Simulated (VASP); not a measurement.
Input of a VASP 6.6.1 run:

INCAR

```
SYSTEM = InGaO2
ALGO     = Normal         ! electronic algorithm
EDIFF    = 1E-7           ! SCF threshold, eV
EDIFFG   = -0.01          ! ionic threshold
ENCUT    = 600            ! plane-wave cutoff, eV
GGA      = PE             ! functional
GGA_COMPAT= .FALSE.      
IBRION   = 2              ! ionic algorithm
ISIF     = 3              ! what is computed and relaxed
ISMEAR   = 0              ! smearing method
LASPH    = .TRUE.         ! aspherical terms in the spheres
LCHARG   = .FALSE.        ! write CHGCAR
LREAL    = .FALSE.        ! projectors in reciprocal space
LWAVE    = .FALSE.        ! write WAVECAR
NELM     = 120            ! most SCF steps
NELMIN   = 4            
NSW      = 100            ! ionic steps
PREC     = Accurate       ! precision mode
SIGMA    = 0.1            ! smearing width, eV
```

KPOINTS

```
k-points
0
G
  12 12 10
  0 0 0
```

POSCAR

```
InGaO2
1.0
    3.8255441576      0.0000000000      0.0000000000
    0.0000000000      3.8255441576      0.0000000000
    0.0000000000      0.0000000000      4.3465354696
In Ga O
1 1 2
Direct
    0.5000000000      0.5000000000      0.5000000000
    0.0000000000      0.0000000000      0.0000000000
    0.5000000000      0.0000000000      0.0000000000
    0.0000000000      0.5000000000      0.0000000000
```

Potentials or basis: VASP PAW PBE potentials, release 64 (In_d, Ga_d, O).

Command:

```console
$ cat potpaw_PBE.64/In_d/POTCAR potpaw_PBE.64/Ga_d/POTCAR potpaw_PBE.64/O/POTCAR > POTCAR
$ mpirun -np 1 vasp_std > vasp.out
```

Q: Estimate the relaxed volume.

A: 15.91 Å³/atom.

Q: Predict the space group after relaxing (to 0.1 Å).

A: P4/mmm (No. 123).

Q: Predict the relaxed cell.

A: a = 3.830 Å, b = 3.830 Å, c = 4.340 Å, α = 90.00°, β = 90.00°, γ = 90.00°.

The path:
```csv
step,energy change (eV),largest force (eV/Å),pressure (GPa),volume (Å³)
1,0.0000,0.0000,0.11,63.61
2,-0.0001,0.0000,-0.11,63.71
3,-0.0001,0.0000,-0.09,63.70
4,-0.0002,0.0000,-0.05,63.64
```

Cost: the PBE cell relaxation behind this (4 atoms in its input) took 6 min of wall time on one MPI rank of Intel Xeon Platinum 8488C (Sapphire Rapids). The host was shared, so the time is rough.
